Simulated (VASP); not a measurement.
## SnO: single point with PBE+D3(BJ)

SnO, a slab with vacuum:

```xyz
8
Lattice="3.8202 0.0000 0.0000 0.0000 3.8202 0.0000 0.0000 0.0000 22.2261" Properties=species:S:1:pos:R:3 pbc="T T T"
Sn    2.8651    0.9550    4.5000
Sn    0.9550    2.8651    6.8618
Sn    0.9550    3.5018   11.2190
Sn    2.8651    1.5917   13.5807
O     0.9550    0.9550    5.6809
O     2.8651    2.8651    5.6809
O     2.8651    3.5018   12.3999
O     0.9550    1.5917   12.3999
```

This cell differs from its parent crystal: layers slid over each other, then relaxed in part.

```
Program                : VASP 6.6.1
Task                   : single point
Functional             : PBE
Dispersion             : D3(BJ)
Potentials or basis    : VASP PAW PBE potentials, release 64 (Sn_d, O)
Cutoff                 : 520 eV
k mesh                 : 7 × 7 × 1
Occupations            : gaussian, width 0.05 eV
Spin                   : no spin polarisation
Dipole correction      : yes
Further INCAR settings : ALGO = Normal; EDIFF = 1e-06; NBANDS = 50; NELMDL = -8
```

The largest force is 0.098 eV/Å. The band gap on the k mesh is 2.54 eV (least direct gap 2.58 eV). The dispersion energy per atom is -0.153 eV.

Forces on the atoms (eV/Å):
```
Sn   0.000 -0.003 -0.097
Sn   0.000 -0.017  0.097
Sn   0.000  0.017 -0.097
Sn   0.000  0.003  0.097
O    0.000 -0.015  0.001
O    0.000  0.006  0.001
O    0.000 -0.006 -0.001
O    0.000  0.015 -0.001
```

Levels at points of the mesh, in eV from the valence-band top:
| k point | band 38 | band 39 | band 40 | band 41 | band 42 | band 43 |
| --- | --- | --- | --- | --- | --- | --- |
| (0.00, 0.00, 0.00) | -1.92 | -0.56 | -0.03 | 2.55 | 2.89 | 2.90 |

Run time: 8.2 min on 1 thread of Oxide Virtual Turin-like Processor (shared host), peak memory 0.42 GiB.

Caveat: the cell differs from its parent crystal (layers slid over each other, then relaxed in part); spin-orbit coupling is left out, which moves the levels of the heavy elements.
